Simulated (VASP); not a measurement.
# Al36CN36O in VASP: settings compared

Al36CN36O is run at these levels: revPBE+D3(BJ), PBE+D4; tasks: single point.

All numbers are computed with VASP 6.6.1; they aren't measurements. Logs are shortened: lines on timing, memory, paths and dates and some standing lists are left out, and cuts for length are marked.

## (1) The cell of the first run

The cell holds a slab with vacuum, 74 atoms: a = 9.336 Å, b = 9.964 Å, c = 21.788 Å, α = 90.00°, β = 90.00°, γ = 90.00°.

## (2) Single point, revPBE+D3(BJ)

File INCAR:

```
SYSTEM = Al36CN36O
PREC = Accurate ; ENCUT = 520
EDIFF = 1E-6 ; ISMEAR = 0
SIGMA = 0.03 ; LREAL = Auto
LASPH = .TRUE. ; NELM = 120
ALGO = Normal ; ISIF = 2
LWAVE = .FALSE. ; LCHARG = .FALSE.
GGA = RE ; IVDW = 12
NBANDS = 192 ; GGA_COMPAT = .FALSE.
NELMDL = -8
```

File KPOINTS:

```
Automatic mesh
0
G
  1 1 1
  0 0 0
```

File POSCAR:

```
Al36CN36O
1.0
    9.3360000000      0.0000000000      0.0000000000
    0.0000000000      9.9640000000      0.0000000000
    0.0000000000      0.0000000000     21.7884991320
Al N C O
36 36 1 1
Direct
    0.1666666700      0.0000000000      0.1147394300
    0.0000000000      0.2500000000      0.1559702200
    0.0000440500      0.0051443200      0.2392503800
    0.1678455900      0.2563773700      0.2788050300
    0.1639111400      0.0034780100      0.3638672500
    0.0002804400      0.2682156900      0.3909331100
    0.1666666700      0.5000000000      0.1147394300
    0.0000000000      0.7500000000      0.1559702200
    0.0001361200      0.5045394400      0.2394659300
    0.1669223500      0.7545389200      0.2782140300
    0.1691498300      0.4998444400      0.3661295600
    0.0001921800      0.7665057900      0.3915424700
    0.5000000000      0.0000000000      0.1147394300
    0.3333333300      0.2500000000      0.1559702200
    0.3333347500      0.0052720400      0.2390180300
    0.4988219400      0.2563741200      0.2788051600
    0.5027598400      0.0034759500      0.3638694000
    0.3333331400      0.2588429700      0.3989463300
    0.5000000000      0.5000000000      0.1147394300
    0.3333333300      0.7500000000      0.1559702200
    0.3333341600      0.5046206300      0.2393531200
    0.4997446500      0.7545420800      0.2782141000
    0.4975131900      0.4998452800      0.3661277500
    0.3333326000      0.7693114000      0.3923710500
    0.8333333300      0.0000000000      0.1147394300
    0.6666666700      0.2500000000      0.1559702200
    0.6666213000      0.0051452800      0.2392502800
    0.8333307000      0.2552671500      0.2780226200
    0.8333303300      0.0017901300      0.3657879000
    0.6663843900      0.2682280900      0.3909337300
    0.8333333300      0.5000000000      0.1147394300
    0.6666666700      0.7500000000      0.1559702200
    0.6665302500      0.5045383700      0.2394663100
    0.8333336000      0.7558466100      0.2781340200
    0.8333365400      0.5018021100      0.3653544000
    0.6664769500      0.7664915500      0.3915427300
    0.1666666700      0.1885000000      0.1147394300
    0.0000000000      0.4385000000      0.1559702200
    0.0006617000      0.1949895100      0.2402307800
    0.1668813100      0.4463260300      0.2789929800
    0.1660962400      0.1928843400      0.3623069200
    0.0001855000      0.4446627500      0.4008716300
    0.1666666700      0.6885000000      0.1147394300
    0.0000000000      0.9385000000      0.1559702200
   -0.0000114600      0.6947157700      0.2403007500
    0.1671483200      0.9446842100      0.2787610300
    0.1684171300      0.6930679700      0.3635779700
    0.0004593400      0.9430401600      0.4011211600
    0.5000000000      0.1885000000      0.1147394300
    0.3333333300      0.4385000000      0.1559702200
    0.3333343600      0.1947422800      0.2399871200
    0.4997863400      0.4463222800      0.2789929700
    0.5005744600      0.1928838400      0.3623103500
    0.3333338400      0.4391283400      0.4018629700
    0.5000000000      0.6885000000      0.1147394300
    0.3333333300      0.9385000000      0.1559702200
    0.3333338600      0.6945816600      0.2400956000
    0.4995192600      0.9446875200      0.2787613700
    0.4982462100      0.6930664500      0.3635766600
    0.3333333000      0.9487542500      0.4018202400
    0.8333333300      0.1885000000      0.1147394300
    0.6666666700      0.4385000000      0.1559702200
    0.6660025100      0.1949896200      0.2402304700
    0.8333327900      0.4453086200      0.2787997000
    0.8333274600      0.1925216000      0.3629678000
    0.6664791300      0.4446756600      0.4008716800
    0.8333333300      0.6885000000      0.1147394300
    0.6666666700      0.9385000000      0.1559702200
    0.6666780400      0.6947156000      0.2403013700
    0.8333329800      0.9458225400      0.2789681200
    0.8333372500      0.6926293700      0.3628071700
    0.6662092000      0.9430270600      0.4011202500
    0.3333447700      0.1183537300      0.4735096100
    0.3333418400      0.0767286200      0.5225705400
```

Potentials or basis: VASP PAW PBE potentials, release 64 (Al, N, C, O).

The run is started by

```sh
$ cat potpaw_PBE.64/Al/POTCAR potpaw_PBE.64/N/POTCAR potpaw_PBE.64/C/POTCAR potpaw_PBE.64/O/POTCAR > POTCAR
$ mpirun -np 1 vasp_gam > vasp.out
```

OUTCAR:

```text
SYSTEM = Al36CN36O
   PREC = Accurate
   ENCUT = 520
   EDIFF = 1E-6
   ISMEAR = 0
   LREAL = Auto
   LASPH = .TRUE.
   NELM = 120
   ISIF = 2
   GGA = RE
   IVDW = 12
   NELMDL = -8
 IVDW          = 12

 ion  position               nearest neighbor table
   1  0.167  0.000  0.115-  37 1.88  56 1.90  44 1.90  20 3.07  14 3.07   8 3.07   2 3.07  13 3.11
                            25 3.11  15 3.12   3 3.13
   2  0.000  0.250  0.156-  38 1.88  37 1.90  61 1.90  39 1.92   3 3.04   1 3.07   7 3.07  25 3.07
                            31 3.07  28 3.08   4 3.10  14 3.11  26 3.11   9 3.12
   3  0.000  0.005  0.239-  70 1.88  46 1.88  39 1.89  44 1.93   2 3.04  34 3.05  28 3.06  10 3.06
                             4 3.08  15 3.11  27 3.11   5 3.12   8 3.12   1 3.13  25 3.13  29 3.17
   4  0.168  0.256  0.279-  51 1.87  39 1.88  40 1.89  41 1.93   6 2.90  18 3.04  21 3.04   9 3.05
                            15 3.07   3 3.08  11 3.08  16 3.09  14 3.09   2 3.10  28 3.12   5 3.13
   5  0.164  0.003  0.364-  48 1.83  60 1.87  41 1.89  46 1.94  12 2.88  24 2.89  29 3.09  18 3.09
                            10 3.10   6 3.10   3 3.12   4 3.13  15 3.15  17 3.16
   6  0.000  0.268  0.391-  42 1.77  41 1.83  65 1.84  11 2.85  35 2.86   4 2.90  28 2.92   5 3.10
                            18 3.12  30 3.12  29 3.13
   7  0.167  0.500  0.115-  43 1.88  50 1.90  38 1.90  20 3.07  14 3.07   8 3.07   2 3.07  19 3.11
                            31 3.11  21 3.13   9 3.13
   8  0.000  0.750  0.156-  44 1.88  43 1.90  67 1.90  45 1.92   9 3.05   7 3.07   1 3.07  25 3.07
                            31 3.07  34 3.08  10 3.09  32 3.11  20 3.11   3 3.12
   9  0.000  0.505  0.239-  40 1.87  64 1.87  45 1.90  38 1.93   8 3.05  28 3.05   4 3.05  10 3.06
                            34 3.07  21 3.11  33 3.11   2 3.12   7 3.13  31 3.13  35 3.15  11 3.18
  10  0.167  0.755  0.278-  57 1.86  45 1.86  46 1.89  47 1.96  12 2.92  24 2.94  21 3.05   9 3.06
                             3 3.06  15 3.06  20 3.08   8 3.09   5 3.10  22 3.11  34 3.11  11 3.18
  11  0.169  0.500  0.366-  54 1.82  42 1.83  47 1.93  40 1.97   6 2.85  18 2.94  23 3.07   4 3.08
                            35 3.14  12 3.14  24 3.14  21 3.16   9 3.18  10 3.18
  12  0.000  0.767  0.392-  48 1.77  71 1.83  47 1.84  29 2.87   5 2.88  10 2.92  34 2.92  24 3.11
                            36 3.12  35 3.12  11 3.14
  13  0.500  0.000  0.115-  49 1.88  56 1.90  68 1.90  32 3.07  14 3.07  20 3.07  26 3.07  25 3.11
                             1 3.11  15 3.12  27 3.13
  14  0.333  0.250  0.156-  50 1.88  37 1.90  49 1.90  51 1.91  15 3.04   7 3.07   1 3.07  13 3.07
                            19 3.07   4 3.09  16 3.09   2 3.11  26 3.11  21 3.12
  15  0.333  0.005  0.239-  58 1.88  46 1.88  51 1.89  56 1.93  14 3.04  22 3.06  10 3.06  16 3.07
                             4 3.07  27 3.11   3 3.11  20 3.12  13 3.12   1 3.12   5 3.15  17 3.15
  16  0.499  0.256  0.279-  51 1.87  63 1.88  52 1.89  53 1.93  30 2.90  18 3.04  21 3.04  33 3.05
                            15 3.07  27 3.08  23 3.08   4 3.09  14 3.09  26 3.10  28 3.12  17 3.13
  17  0.503  0.003  0.364-  72 1.83  60 1.87  53 1.89  58 1.94  36 2.88  24 2.89  29 3.09  18 3.09
                            22 3.10  30 3.10  27 3.12  16 3.13  15 3.15   5 3.16
  18  0.333  0.259  0.399-  54 1.80  41 1.87  53 1.87  73 2.14  11 2.94  23 2.94   4 3.04  16 3.04
                             5 3.09  17 3.09  30 3.12   6 3.12
  19  0.500  0.500  0.115-  55 1.88  50 1.90  62 1.90  32 3.07  14 3.07  20 3.07  26 3.07   7 3.11
                            31 3.11  21 3.13  33 3.13
  20  0.333  0.750  0.156-  56 1.88  43 1.90  55 1.90  57 1.91  21 3.05   7 3.07   1 3.07  19 3.07
                            13 3.07  10 3.08  22 3.08   8 3.11  32 3.11  15 3.12
  21  0.333  0.505  0.239-  40 1.87  52 1.87  57 1.89  50 1.93   4 3.04  16 3.04  20 3.05  10 3.05
                            22 3.05  33 3.11   9 3.11  14 3.12  19 3.13   7 3.13  23 3.16  11 3.16
  22  0.500  0.755  0.278-  57 1.86  69 1.86  58 1.89  59 1.96  36 2.92  24 2.94  21 3.05  33 3.06
                            27 3.06  15 3.06  20 3.08  32 3.09  17 3.10  10 3.11  34 3.11  23 3.18
  23  0.498  0.500  0.366-  54 1.82  66 1.83  59 1.93  52 1.97  30 2.85  18 2.94  11 3.07  16 3.08
                            35 3.14  36 3.14  24 3.14  21 3.16  33 3.18  22 3.18
  24  0.333  0.769  0.392-  60 1.80  47 1.83  59 1.83   5 2.89  17 2.89  10 2.94  22 2.94  12 3.11
                            36 3.11  23 3.14  11 3.14
  25  0.833  0.000  0.115-  61 1.88  68 1.90  44 1.90  32 3.07  26 3.07   8 3.07   2 3.07  13 3.11
                             1 3.11   3 3.13  27 3.13
  26  0.667  0.250  0.156-  62 1.88  61 1.90  49 1.90  63 1.92  27 3.04  25 3.07  31 3.07  19 3.07
                            13 3.07  28 3.08  16 3.10   2 3.11  14 3.11  33 3.12
  27  0.667  0.005  0.239-  70 1.88  58 1.88  63 1.89  68 1.93  26 3.04  34 3.05  28 3.06  22 3.06
[... 40 lines left out ...]
  58  0.500  0.945  0.279-  15 1.88  27 1.88  22 1.89  17 1.94
  59  0.498  0.693  0.364-  24 1.83  36 1.84  23 1.93  22 1.96
  60  0.333  0.949  0.402-  24 1.80   5 1.87  17 1.87
  61  0.833  0.188  0.115-  25 1.88  26 1.90   2 1.90
  62  0.667  0.438  0.156-  26 1.88  31 1.90  19 1.90  33 1.93
  63  0.666  0.195  0.240-  28 1.87  16 1.88  27 1.89  26 1.92
  64  0.833  0.445  0.279-  33 1.87   9 1.87  28 1.89  35 1.97
  65  0.833  0.193  0.363-  30 1.84   6 1.84  29 1.90  28 1.95
  66  0.666  0.445  0.401-  30 1.77  35 1.83  23 1.83
  67  0.833  0.688  0.115-  31 1.88  32 1.90   8 1.90
  68  0.667  0.938  0.156-  32 1.88  25 1.90  13 1.90  27 1.93
[... 264 lines left out ...]
   EDIFF  = 0.1E-05   stopping-criterion for ELM
   LREAL  =      T    real-space projection
   EDIFFG = 0.1E-04   stopping-criterion for IOM
   NSW    =      0    number of steps for IOM
   IBRION =     -1    ionic relax: 0-MD 1-quasi-New 2-CG
   NFREE  =      0    steps in history (QN), initial steepest desc. (CG)
   ISIF   =      2    stress and relaxation
   ISYM   =      2    0-nonsym 1-usesym 2-fastsym
   POTIM  = 0.5000    time-step for ionic-motion
   TEBEG  =    0.0;   TEEND  =   0.0 temperature during run
   PSTRESS=    0.0 pullay stress
   NELECT =     298.0000    total number of electrons
   NUPDOWN=      -1.0000    fix difference up-down
   EMIN   =  10.00;   EMAX   =-10.00  energy-range for DOS
   EFERMI =   0.00;   METHOD = LEGACY
   ISMEAR =     0;   SIGMA  =   0.03  broadening in eV -4-tet -1-fermi 0-gaus
   EFERMI_NEDOS =   21; number of points for ismear=-14 and -15
   IALGO  =     38    algorithm
   IMIX   =      4    mixing-type and parameters
     AMIX     =   0.40;   BMIX     =  1.00
     AMIX_MAG =   1.60;   BMIX_MAG =  1.00
  volume/ion in A,a.u.               =      27.39       184.84
  Fermi-wavevector in a.u.,A,eV,Ry     =   0.864051  1.632821 10.157905  0.746585
  Thomas-Fermi vector in A             =   1.982092
   LORBIT       =      0    0 simple, 1 ext, 2 COOP (PROOUT), +10 PAW based schemes
   GGA     = RE    functional components
   LHFCALC =     F    Hartree Fock is set to
   AEXX    =    0.0000 exact exchange contribution
   IVDW    =    12    specifies the selected vdW correction
   LEPSILON=     F    determine dielectric tensor
   LRPA    =     F    only Hartree local field effects (RPA)
 non-spin polarized calculation
 Gauss-broadening in eV      SIGMA  =   0.03
  energy-cutoff  :      520.00
  volume of cell :     2026.85
 maximum number of plane-waves:     27324
 NGX is ok and might be reduce to    70
   NGX = 35   NGY = 37   NGZ = 81

 number of electron     298.0000013 magnetization

 Free energy of the ion-electron system (eV)
  ---------------------------------------------------
  ext. energy  EPLUGINS =         0.00000000
  ---------------------------------------------------
  free energy    TOTEN  =      -501.46995398 eV

  energy without entropy =     -501.46995398  energy(sigma->0) =     -501.46995398

 E-fermi :  -0.3402     XC(G=0):  -4.8670

 val. band max:       -0.5093702758   @ k =   0.0000   0.0000   0.0000
 cond. band min:       1.0488316259   @ k =   0.0000   0.0000   0.0000
 fundamental gap:      1.5582019018
 Fermi energy:        -0.3402261547

 k-point     1 :       0.0000    0.0000    0.0000
  band No.  band energies     occupation
      1     -24.5114      2.00000
      2     -16.1528      2.00000
      3     -15.5281      2.00000
      4     -15.4485      2.00000
      5     -15.3025      2.00000
      6     -15.2741      2.00000
[... 153 lines left out ...]
    160       3.1333      0.00000
    161       3.2086      0.00000
 [bands above 161 left out]

------------------------ aborting loop because EDIFF is reached ----------------------------------------

 Edisp (eV)  -29.45861

 E6    (eV) :    -9.6075

 E8    (eV) :   -19.8511

  FORCE on cell =-STRESS in cart. coord.  units (eV):
  Direction    XX          YY          ZZ          XY          YZ          ZX
  --------------------------------------------------------------------------------------
  -------------------------------------------------------------------------------------
  Total      16.02388   -21.40742   -17.54196     0.00083    -5.84471    -0.00423
  in kB      12.66649   -16.92205   -13.86650     0.00066    -4.62010    -0.00334
  external pressure =       -6.04 kB  Pullay stress =        0.00 kB

 VOLUME and BASIS-vectors are now :
 -----------------------------------------------------------------------------
  energy-cutoff  :      520.00
  volume of cell :     2026.85
      direct lattice vectors                 reciprocal lattice vectors
     9.336000000  0.000000000  0.000000000     0.107112254  0.000000000  0.000000000
     0.000000000  9.964000000  0.000000000     0.000000000  0.100361301  0.000000000
     0.000000000  0.000000000 21.788499132     0.000000000  0.000000000  0.045895773

 POSITION                                       TOTAL-FORCE (eV/Angst)
 -----------------------------------------------------------------------------------
      1.55600      0.00000      2.50000         0.002844      1.528920      2.110759
      0.00000      2.49100      3.39836         0.025920     -1.225859     -1.440821
      0.00041      0.05126      5.21291        -0.000268      0.001405      0.016306
      1.56701      2.55454      6.07474         0.001887      0.000823     -0.009362
      1.53027      0.03465      7.92812         0.006305      0.000310     -0.101363
      0.00262      2.67250      8.51785         0.004978     -0.033863     -0.075691
[... 66 lines left out ...]
      3.11211      1.17928     10.31706         0.006885      0.463205     -1.139210
      3.11208      0.76452     11.38603         0.000687     -0.455677      1.145284
 -----------------------------------------------------------------------------------
    total drift:                                0.024197      0.029855     -0.020173

  FREE ENERGIE OF THE ION-ELECTRON SYSTEM (eV)
  ---------------------------------------------------
  free  energy   TOTEN  =      -530.9285617631 eV

  energy  without entropy=     -530.9285617631  energy(sigma->0) =     -530.92856176
```

Run time: 41 min. Hardware: 1 thread of Intel Xeon 8259CL, shared host; peak memory 1.6 GiB.

Results:

- Free energy: -530.9286 eV
- Largest force: 2.618 eV/Å
- Band gap on the k mesh: 1.56 eV
- Dispersion energy per atom: -0.398 eV

Forces on the atoms (eV/Å):
```
Al   0.003  1.529  2.111
Al   0.026 -1.226 -1.441
Al   0.000  0.001  0.016
Al   0.002  0.001 -0.009
Al   0.006  0.000 -0.101
Al   0.005 -0.034 -0.076
Al   0.004  1.497  2.145
Al   0.006 -1.246 -1.465
Al   0.000  0.001  0.012
Al   0.002  0.003 -0.011
Al   0.008 -0.001 -0.109
Al   0.002 -0.030 -0.078
Al   0.001  1.529  2.105
Al  -0.004 -1.229 -1.467
Al  -0.002  0.005  0.021
Al   0.001  0.001 -0.009
Al  -0.005  0.002 -0.103
Al  -0.002 -0.023 -0.090
Al  -0.001  1.497  2.139
Al  -0.004 -1.242 -1.493
Al  -0.004  0.004  0.015
Al   0.000  0.003 -0.009
Al   0.002 -0.001 -0.108
Al  -0.002 -0.003 -0.066
Al  -0.005  1.522  2.122
Al  -0.023 -1.226 -1.443
Al   0.003  0.003  0.017
Al  -0.001  0.002 -0.012
Al  -0.002  0.004 -0.110
Al  -0.003 -0.034 -0.079
Al  -0.005  1.496  2.148
Al  -0.003 -1.247 -1.467
Al   0.002  0.004  0.014
Al  -0.002  0.005 -0.011
Al  -0.001  0.002 -0.115
Al   0.000 -0.026 -0.079
N   -0.005 -0.514  0.513
N    0.001  0.226 -1.063
N    0.003  0.000  0.000
N   -0.001  0.007  0.002
N    0.009 -0.026 -0.023
N    0.001  0.055  0.073
N   -0.004 -0.476  0.539
N    0.003  0.206 -1.035
N   -0.001 -0.002 -0.001
N    0.002  0.006  0.001
N   -0.001 -0.034 -0.021
N    0.004  0.055  0.073
N    0.004 -0.515  0.513
N   -0.001  0.221 -1.084
N    0.000 -0.001  0.001
N    0.001  0.007  0.002
N   -0.010 -0.026 -0.024
N   -0.001  0.040  0.062
N    0.003 -0.476  0.539
N   -0.001  0.197 -1.073
N    0.000 -0.001 -0.002
N   -0.003  0.006  0.001
N    0.000 -0.034 -0.021
N   -0.001  0.020  0.023
N    0.000 -0.510  0.530
N   -0.002  0.226 -1.063
N   -0.003 -0.001  0.000
N   -0.001  0.007  0.001
N    0.000 -0.032 -0.018
N   -0.001  0.055  0.073
N    0.000 -0.470  0.546
N   -0.004  0.206 -1.035
N    0.000 -0.002 -0.001
N   -0.001  0.008  0.000
N    0.000 -0.031 -0.022
N   -0.005  0.055  0.073
C    0.007  0.463 -1.139
O    0.001 -0.456  1.145
```

Caveat: the k points lie up to 0.67 Å⁻¹ apart; the PAW data sets were made with another functional, which shifts forces and pressure a little.

(Continued in part 2 of 2.)
